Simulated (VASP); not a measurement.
Input of a VASP 6.6.1 run:

File INCAR:

```
PREC = Accurate ; ENCUT = 520
EDIFF = 1E-7 ; ISMEAR = 0
SIGMA = 0.05 ; LREAL = False
LASPH = True ; NELM = 60
ALGO = Normal ; ISIF = 2
LWAVE = False ; LCHARG = False
GGA = PS ; NBANDS = 20
```

Contents of KPOINTS:

```
Automatic mesh
0
Gamma
  10 10 10
```

Contents of POSCAR:

```
SnO2
1.0
    0.0000000000      2.5593905278      2.5593905278
    2.5593905278      0.0000000000      2.5593905278
    2.5593905278      2.5593905278      0.0000000000
Sn O
1 2
Direct
    0.0000000000      0.0000000000      0.0000000000
    0.2500000000      0.2500000000      0.2500000000
    0.7500000000      0.7500000000      0.7500000000
```

Potentials or basis: VASP PAW PBE potentials, release 64 (Sn_d, O).

Run with:

```sh
$ cat potpaw_PBE.64/Sn_d/POTCAR potpaw_PBE.64/O/POTCAR > POTCAR
$ mpirun -np 1 vasp_std > vasp.out
```

**Question.** Estimate the pressure.

**Answer.** -3.4 GPa.

**Question.** Estimate the band gap on the k mesh.

**Answer.** Zero (bands 13 and 14 overlap by 0.09 eV).

Caveat: the cell stands under tension; semilocal functionals underestimate gaps, and a narrow one can read as zero; the PAW data sets were made with another functional, which shifts forces and pressure a little; spin-orbit coupling is left out, which moves the levels of the heavy elements.

Cost: the PBEsol single point behind this (3 atoms in its input) took 26 s of wall time on one MPI rank of Intel Xeon Platinum 8559C (Emerald Rapids). The host was shared, so the time is rough.
